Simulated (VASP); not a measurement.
Write the native input for VASP 6.6.1 that does the following.

| Quantity | Value |
| --- | --- |
| Task | single point |
| Functional | PBE |
| Potentials or basis | VASP PAW PBE potentials, release 64 (Ru_pv, Al) |
| Cutoff | 520 eV |
| k mesh | 10 × 8 × 1 |
| Occupations | methfessel-paxton, width 0.1 eV |
| Spin | no spin polarisation |
| Dipole correction | yes |
| Further INCAR settings | ALGO = Normal; EDIFF = 1e-06; NBANDS = 44 |

The structure of AlRu (v.n1) lies in POSCAR:

```
AlRu
1.0
    4.2479899936      0.0000000000      0.0000000000
    0.0000000000      5.2027039355      0.0000000000
    0.0000000000      0.0000000000     17.6788750521
Ru Al
4 4
Direct
    0.0000000000      0.0004341522      0.4016209271
    0.5000000000      0.6738599912      0.4612784119
    0.0000000000      0.3261403698      0.5387214279
    0.5000000000     -0.0004346395      0.5983791895
    0.0000000000      0.4932211216      0.4042073034
    0.5000000000      0.1731319923      0.4639479925
    0.0000000000      0.8268686185      0.5360521970
    0.5000000000      0.5067783938      0.5957925507
```

The input as run:

INCAR

```
ALGO = Normal ; DIPOL = 0.5 0.5 0.500
EDIFF = 1E-6 ; ENCUT = 520
GGA = PE ; IDIPOL = 3
ISIF = 2 ; ISMEAR = 1
LASPH = T ; LCHARG = T
LDIPOL = T ; LELF = T
LREAL = F ; LVACPOTAV = T
LVHAR = T ; LWAVE = F
NBANDS = 44 ; NELM = 100
PREC = Accurate ; SIGMA = 0.1
```

KPOINTS

```
k-points
0
Gamma
  10 8 1
```

Potentials or basis: VASP PAW PBE potentials, release 64 (Ru_pv, Al).

Command:

```sh
$ cat potpaw_PBE.64/Ru_pv/POTCAR potpaw_PBE.64/Al/POTCAR > POTCAR
$ mpirun -np 1 vasp_std > vasp.out
```

Results of the run:

* Largest force: 0.012 eV/Å
* Band gap on the k mesh: zero (band 34 reaches -0.03 eV, above the bottom of band 35 at -0.26 eV)

Wall time 11 min on 1 thread of Intel(R) Xeon(R) Platinum 8375C CPU @ 2.90GHz (Ice Lake), with other jobs on the host, peak memory 0.67 GiB.
